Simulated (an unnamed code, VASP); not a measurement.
One calculation of InH, two programs

```
In H
1.0
     0.00000    2.70611    2.70611
     2.70611    0.00000    2.70611
     2.70611    2.70611    0.00000
In H
1 1
Direct
  0.00000 0.00000 0.00000
  0.50000 0.50000 0.50000
```

Alike in both runs: task relaxation of cell and atoms; functional PBE; k mesh 6 × 6 × 6; occupations gaussian, width 0.1 eV; no spin polarisation.

|  | VASP | unnamed code |
| --- | --- | --- |
| version | VASP 6.6.1 | unnamed code |
| potentials or method | VASP PAW PBE potentials, release 64 (In_d, H) | scalar-relativistic, plane waves, PAW |
| plane-wave cutoff (eV) | 600 | 420 |
| valence electrons in the cell | 14 | 14 |

```tsv
	VASP	unnamed code	unnamed code less VASP
gap on the k mesh at the Fermi level, each at its own relaxed structure (eV)	none	none	-
relaxed volume (Å³/atom)	15.69	15.78	+0.097
relaxed length of the cell vector where the two differ most in proportion (Å)	3.540	3.548	+0.0073
```

A gap of «none» marks a metal or a gap that the smearing closes.

Noted on VASP's run: the volume moved by over 15 %.

Cost of the runs:

|  | VASP | unnamed code |
| --- | --- | --- |
| wall time | not given | 4.6 s |
| run on | 1 core | 1 thread |
| processor | Intel Xeon 8259CL | Arm Neoverse V1 |
| launch command | `mpirun -np 1 vasp_std > vasp.out` | `dft run input.yaml --threads 1 --pin off --max-ram 2560MiB --backend cpu --events-out ev --progress --plain --runs-dir out` |

Each run was timed once on a host shared with other jobs, which can slow it. The unnamed code's time covers its whole relaxation, of 7 steps. The unnamed code was a development build.
